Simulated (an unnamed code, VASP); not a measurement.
## One calculation of Si2P, two programs

Contents of INCAR:

```
SYSTEM = Si2P
ALGO = Normal
EDIFF = 1E-6
ENCUT = 520
GGA = PE
ISIF = 2
ISMEAR = 0
LASPH = .TRUE.
LCHARG = .TRUE.
LELF = .TRUE.
LREAL = .FALSE.
LVHAR = .TRUE.
LWAVE = .FALSE.
NBANDS = 22
NELM = 100
PREC = Accurate
SIGMA = 0.1
```

File KPOINTS:

```
k-points
0
G
  6 6 4
  0 0 0
```

Contents of POSCAR:

```
Si2P
1.0
    3.7255019600      0.0000000000      0.0000000000
    0.0000000000      3.7255019600      0.0000000000
    0.0000000000      0.0000000000      6.1352144600
Si P
4 2
Direct
    0.0000000000      0.0000000000      0.0000000000
    0.5000000000      0.5000000000      0.0000000000
    0.0000000000      0.5000000000      0.3300000100
    0.5000000000      0.0000000000      0.6699999900
    0.0000000000      0.5000000000      0.7350000100
    0.5000000000      0.0000000000      0.2649999900
```

Input for the unnamed code:

```yaml
crystal:
  lattice:
    - [3.72550196, 0.0, 0.0]
    - [0.0, 3.72550196, 0.0]
    - [0.0, 0.0, 6.13521446]
  atoms:
    - { symbol: Si, position: [0.0, 0.0, 0.0] }
    - { symbol: Si, position: [0.5, 0.5, 0.0] }
    - { symbol: Si, position: [0.0, 0.5, 0.33000001] }
    - { symbol: Si, position: [0.5, 0.0, 0.66999999] }
    - { symbol: P, position: [0.0, 0.5, 0.73500001] }
    - { symbol: P, position: [0.5, 0.0, 0.26499999] }
basis:
  ecutwfc: 420
kpoints:
  mp_grid: { grid: [6, 6, 4] }
hamiltonian:
  xc: pbe
scf:
  occupations: { method: gaussian, width: 0.1 }
  lower_state_search: "off"
output:
  forces: true
  stress: true
  eigenvalues: true
```

Change from the starting cell: species swapped into the Fe2As type (P4/nmm, No. 129).

Alike in both runs: task single point; functional PBE; k mesh 6 × 6 × 4; occupations gaussian, width 0.1 eV; no spin polarisation.

|  | VASP | unnamed code |
| --- | --- | --- |
| version | VASP 6.6.1 | unnamed code |
| potentials or method | VASP PAW PBE potentials, release 64 (Si, P) | scalar-relativistic, plane waves, PAW |
| plane-wave cutoff (eV) | 520 | 420 |
| valence electrons in the cell | 26 | 26 |

VASP gave:

- gap on the k mesh at the Fermi level (eV): none
- pressure (GPa): 8.6
- traceless stress, the component that is largest in VASP (GPa): 1.64
- rms of the force components (eV/Å): 0.429

Question: What did the unnamed code give for the same quantities?

Answer: gap on the k mesh at the Fermi level (eV): none; pressure (GPa): 8.7; traceless stress, the component that is largest in VASP (GPa): 1.65; rms of the force components (eV/Å): 0.432.

Atom by atom the forces differ by 0.004 eV/Å (rms over components). A gap of «none» marks a metal or a gap that the smearing closes. With one functional, cell and mesh, what is left measures potentials, basis and numerics.

Time and hardware:

- unnamed code: 5.2 s of wall time on 1 thread of an AMD EPYC 7R43 (Zen 3), started by `dft run input.yaml --threads 1 --pin off --max-ram 2560MiB --backend cpu --events-out ev --progress --plain --runs-dir out`.

Each time is that of a single run on a host shared with other jobs, which can slow it. A run may also have computed things that aren't shown. The unnamed code was a development build.
